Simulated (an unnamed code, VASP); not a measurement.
# Two plane-wave programs on AlN

The input INCAR:

```
SYSTEM = AlN
ALGO = Normal
EDIFF = 1E-6
ENCUT = 520
ISIF = 2
ISMEAR = 0
LASPH = .True.
LCHARG = .False.
LREAL = .False.
LWAVE = .False.
NBANDS = 26
NELM = 80
PREC = Accurate
SIGMA = 0.05
```

Contents of KPOINTS:

```
k-points
0
Gamma
  8 6 4
  0 0 0
```

POSCAR

```
AlN
1.0
   -1.6378403119      2.8368226349      0.0000000000
    0.0000000000      0.0000000000      4.1006264518
    4.9135209358      2.8368226349      0.0000000000
Al N
4 4
Direct
    0.4773599875      0.7500000000      0.0581740538
    1.0000000000      0.7500000000      0.6666666667
    0.0000000000      0.2500000000      0.3333333333
    0.5000000000      0.2500000000      0.8333333333
    0.5000000000      0.2500000000      0.1666666667
    1.0000000000      0.2500000000      0.6666666667
    0.0000000000      0.7500000000      0.3333333333
    0.5000000000      0.7500000000      0.8333333333
```

Input for the unnamed code:

```yaml
crystal:
  lattice:
    - [-1.6378403119, 2.8368226349, 0.0]
    - [0.0, 0.0, 4.1006264518]
    - [4.9135209358, 2.8368226349, 0.0]
  atoms:
    - { symbol: Al, position: [0.4773599875, 0.75, 0.0581740538] }
    - { symbol: Al, position: [1.0, 0.75, 0.6666666667] }
    - { symbol: Al, position: [0.0, 0.25, 0.3333333333] }
    - { symbol: Al, position: [0.5, 0.25, 0.8333333333] }
    - { symbol: "N", position: [0.5, 0.25, 0.1666666667] }
    - { symbol: "N", position: [1.0, 0.25, 0.6666666667] }
    - { symbol: "N", position: [0.0, 0.75, 0.3333333333] }
    - { symbol: "N", position: [0.5, 0.75, 0.8333333333] }
basis:
  ecutwfc: 420
kpoints:
  mp_grid: { grid: [8, 6, 4] }
hamiltonian:
  xc: lda
  pseudopotentials: { kind: paw, paw: { folder: soft_1 } }
scf:
  occupations: { method: gaussian, width: 0.05 }
output:
  forces: true
  stress: true
  eigenvalues: true
```

Alike in both runs: task single point; functional LDA; k mesh 8 × 6 × 4; occupations gaussian, width 0.05 eV; no spin polarisation.

```csv
,VASP,unnamed code
version,VASP 6.6.1,unnamed code
potentials or method,"VASP PAW LDA potentials, release 64 (Al, N), cutoff 520 eV","scalar-relativistic, plane waves, PAW"
valence electrons in the cell,32,32
```

|  | VASP | unnamed code | unnamed code less VASP |
| --- | --- | --- | --- |
| gap on the k mesh at the Fermi level (eV) | 1.43 | 1.42 | -0.015 |
| least direct gap on the mesh (eV) | 1.50 | 1.48 | -0.016 |
| rms of the force components (eV/Å) | 12.817 | 13.154 | +0.3361 |

LDA's correlation is that of Perdew and Zunger in VASP and of Perdew and Wang (1992) in the unnamed code. Atom by atom the forces differ by 0.339 eV/Å (rms over components).

Cost of the runs:

|  | unnamed code | VASP |
| --- | --- | --- |
| wall time | 12 s | not given |
| run on | 2 threads | 1 core |
| processor | Arm Neoverse N1 | Intel Xeon 6975P-C |
| launch command | `dft run input.yaml --threads 2 --pin off --max-ram 4096MiB --backend cpu --events-out ev --progress --plain --runs-dir out` | `mpirun -np 1 vasp_std > vasp.out` |

Each time is that of a single run on a shared host, so it is rough. A time includes anything else that the run computed. The unnamed code was a development build.
